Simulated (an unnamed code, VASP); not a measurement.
**One calculation of Cr, two programs**

```
CELL_PARAMETERS angstrom
0.00000 1.80856 1.80856
1.80856 0.00000 1.80856
1.80856 1.80856 0.00000
ATOMIC_POSITIONS crystal
Cr 0.00000 0.00000 0.00000
```

Alike in both runs: task single point; functional PBE; k mesh 20 × 20 × 20; occupations gaussian, width 0.05 eV; collinear spin.

```csv
,VASP,unnamed code
version,VASP 6.6.1,unnamed code
potentials or method,"VASP PAW PBE potentials, release 64 (Cr_sv)","scalar-relativistic, plane waves, PAW"
plane-wave cutoff (eV),700,420
valence electrons in the cell,14,14
```

```csv
,VASP,unnamed code,unnamed code less VASP
pressure (GPa),-0.1,0.8,+0.96
net moment per atom (μB),0.00,0.00,0.000
```

The unnamed code's warnings: seeded moment not kept.
